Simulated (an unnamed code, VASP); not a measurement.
# Cu in VASP and in the unnamed code

```xyz
2
Lattice="2.5559 0.0000 0.0000 -1.2779 2.2135 0.0000 0.0000 0.0000 3.9012" Properties=species:S:1:pos:R:3 pbc="T T T"
Cu    0.0000    1.4756    0.9753
Cu    1.2779    0.7378    2.9259
```

Alike in both runs: task single point; functional LDA; k mesh 18 × 18 × 10; occupations gaussian, width 0.1 eV; no spin polarisation.

|  | VASP | unnamed code |
| --- | --- | --- |
| version | VASP 6.6.1 | unnamed code |
| potentials or method | VASP PAW LDA potentials, release 64 (Cu_sv_GW) | scalar-relativistic, plane waves, PAW |
| plane-wave cutoff (eV) | 820 | 420 |
| valence electrons in the cell | 38 | 38 |

The unnamed code gave:

```
gap on the k mesh at the Fermi level (eV)                     : none
pressure (GPa)                                                : -1.4
traceless stress, the component that is largest in VASP (GPa) : 8.55
```

Problem. Which values does VASP return?

Solution. gap on the k mesh at the Fermi level (eV): none; pressure (GPa): -2.3; traceless stress, the component that is largest in VASP (GPa): 8.63.

LDA's correlation is that of Perdew and Zunger in VASP and of Perdew and Wang (1992) in the unnamed code. A gap of «none» marks a metal or a gap that the smearing closes.

Time and hardware:

|  | VASP | unnamed code |
| --- | --- | --- |
| wall time | not given | 12 s |
| run on | 1 core | 1 thread |
| processor | Intel Xeon 6975P-C (Granite Rapids) | not recorded |
| launch command | `mpirun -np 1 vasp_std > vasp.out` | `dft run input.yaml --threads 1 --pin off --max-ram 1331MiB --backend cpu --events-out ev --progress --plain --runs-dir out` |

Each run was timed once on a host shared with other jobs, which can slow it. A run may also have computed things that aren't shown. The unnamed code was a development build.
